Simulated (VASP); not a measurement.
Runs of VASP 6.6.1 on Co. The structure is that of space group P6_3/mmc (No. 194), or close to it. The cells are those of the table. 

| potentials or basis | fixed moment (μB) | cell | cutoff (eV) | pressure (GPa) | moment (μB) |
| --- | --- | --- | --- | --- | --- |
| VASP PAW PBE potentials, release 64 (Co_sv) | 3.85 | a = 2.346, b = 2.346, c = 3.795 Å, angles 90.0, 90.0, 120.0°, 2 atoms | 690 | 72.2 | 3.85 |
| VASP PAW PBE potentials, release 64 (Co) | 3.85 | a = 2.686, b = 2.686, c = 4.344 Å, angles 90.0, 90.0, 120.0°, 2 atoms | 520 | -25.6 | 3.85 |
| VASP PAW PBE potentials, release 64 (Co) | 2.2 | a = 2.625, b = 2.625, c = 4.245 Å, angles 90.0, 90.0, 120.0°, 2 atoms | 520 | -28.0 | 2.20 |
| VASP PAW PBE potentials, release 64 (Co) | 2.2 | a = 2.422, b = 2.422, c = 3.917 Å, angles 90.0, 90.0, 120.0°, 2 atoms | 520 | (a) | 2.20 |
| VASP PAW PBE potentials, release 64 (Co) | 2.75 | a = 2.625, b = 2.625, c = 4.245 Å, angles 90.0, 90.0, 120.0°, 2 atoms | 520 | (b) | 2.75 |
| VASP PAW PBE potentials, release 64 (Co) | 1.1 | a = 2.422, b = 2.422, c = 3.917 Å, angles 90.0, 90.0, 120.0°, 2 atoms | 520 | 11.0 | 1.10 |
| VASP PAW PBE potentials, release 64 (Co_sv) | 4.4 | a = 2.561, b = 2.561, c = 4.141 Å, angles 90.0, 90.0, 120.0°, 2 atoms | 690 | -5.3 | 4.40 |

Alike in all rows: task single point; level PBE; spin collinear, ferromagnetic start; k mesh 24 × 24 × 12; smearing gaussian 0.15 eV.

Question: Estimate the missing entries.

Answer: (a) 15.7; (b) -26.0.

Caveats: the total moment is fixed, so each spin has its own Fermi level and the state may be an excited one; the cell stands under tension (at least some runs); the cell stands under pressure (at least some runs); the stress differs along the axes, from 70 to 76 GPa (at least some runs).

The runs don't all hold the same shells in valence.

Run times: 7 timed runs behind this (PBE single point; inputs of 2 atoms) took 3.2 to 10 min of wall time each (median 6.1 min), on one MPI rank of various Intel Xeon processors. Launch command: `mpirun -np 1 vasp_std > vasp.out`. The hosts were shared with other jobs.
